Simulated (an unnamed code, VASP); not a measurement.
# Al5Co3Ru2: VASP beside the unnamed code

The input INCAR:

```
SYSTEM = Al5Co3Ru2
PREC = Accurate
ENCUT = 600
EDIFF = 1E-6
ISMEAR = 0
SIGMA = 0.2
LREAL = .FALSE.
LASPH = .TRUE.
NELM = 120
ALGO = Normal
ISIF = 2
LWAVE = .FALSE.
LCHARG = .TRUE.
GGA = PE
LELF = .TRUE.
LVHAR = .TRUE.
NBANDS = 46
GGA_COMPAT = .FALSE.
```

Contents of KPOINTS:

```
Automatic mesh
0
G
  8 8 2
  0 0 0
```

The input POSCAR:

```
Al5Co3Ru2
1.0
    2.9235084429      0.0000000000      0.0000000000
    0.0000000000      2.9235084429      0.0000000000
    0.0000000000      0.0000000000     14.5707945441
Al Co Ru
5 3 2
Direct
    0.0000000000      0.0000000000      0.5975487091
    0.0000000000      0.0000000000      0.8054788404
    0.0000000000      0.0000000000      0.0000000000
    0.0000000000      1.0000000000      0.1945211596
    1.0000000000      0.0000000000      0.4024512909
    0.5000000000      0.5000000000      0.9044555946
    0.5000000000      0.5000000000      0.0955444054
    0.5000000000      0.5000000000      0.5000000000
    0.5000000000      0.5000000000      0.7018957919
    0.5000000000      0.5000000000      0.2981042081
```

Input for the unnamed code:

```yaml
crystal:
  lattice:
    - [2.9235084429, 0.0, 0.0]
    - [0.0, 2.9235084429, 0.0]
    - [0.0, 0.0, 14.5707945441]
  atoms:
    - { symbol: Al, position: [0.0, 0.0, 0.5975487091] }
    - { symbol: Al, position: [0.0, 0.0, 0.8054788404] }
    - { symbol: Al, position: [0.0, 0.0, 0.0] }
    - { symbol: Al, position: [0.0, 1.0, 0.1945211596] }
    - { symbol: Al, position: [1.0, 0.0, 0.4024512909] }
    - { symbol: Co, position: [0.5, 0.5, 0.9044555946] }
    - { symbol: Co, position: [0.5, 0.5, 0.0955444054] }
    - { symbol: Co, position: [0.5, 0.5, 0.5] }
    - { symbol: Ru, position: [0.5, 0.5, 0.7018957919] }
    - { symbol: Ru, position: [0.5, 0.5, 0.2981042081] }
basis:
  ecutwfc: 420
kpoints:
  mp_grid: { grid: [8, 8, 2] }
hamiltonian:
  xc: pbe
scf:
  occupations: { method: gaussian, width: 0.2 }
  lower_state_search: "off"
output:
  forces: true
  stress: true
  eigenvalues: true
```

Alike in both runs: task single point; functional PBE; k mesh 8 × 8 × 2; occupations gaussian, width 0.2 eV; no spin polarisation.

```csv
,VASP,unnamed code
version,VASP 6.6.1,unnamed code
potentials or method,"VASP PAW PBE potentials, release 64 (Al, Co, Ru_pv)","scalar-relativistic, plane waves, PAW"
plane-wave cutoff (eV),600,420
valence electrons in the cell,70,98
```

The unnamed code gave:

| Property | Result |
| --- | --- |
| gap on the k mesh at the Fermi level (eV) | none |
| pressure (GPa) | 0.2 |
| traceless stress, the component that is largest in VASP (GPa) | -0.19 |
| rms of the force components (eV/Å) | 0.018 |

Q: What did VASP give for the same quantities?

A: gap on the k mesh at the Fermi level (eV): none; pressure (GPa): 0.3; traceless stress, the component that is largest in VASP (GPa): -0.24; rms of the force components (eV/Å): 0.015.

Atom by atom the forces differ by 0.003 eV/Å (rms over components). A gap of «none» marks a metal or a gap that the smearing closes. VASP's potentials hold 70 valence electrons a cell and the unnamed code's 98, so a difference there can come from the potentials and not from the codes.

Time and hardware:

- unnamed code: 10 s of wall time on 4 threads of an Intel Xeon at 2.5 GHz (Skylake/Cascade Lake), started by `dft run input.yaml --threads 4 --pin off --max-ram 8192MiB --backend cpu --events-out ev --progress --plain --runs-dir out`.

Each time is that of a single run on a host shared with other jobs, which can slow it. A run may also have computed things that aren't shown. The unnamed code was a development build.
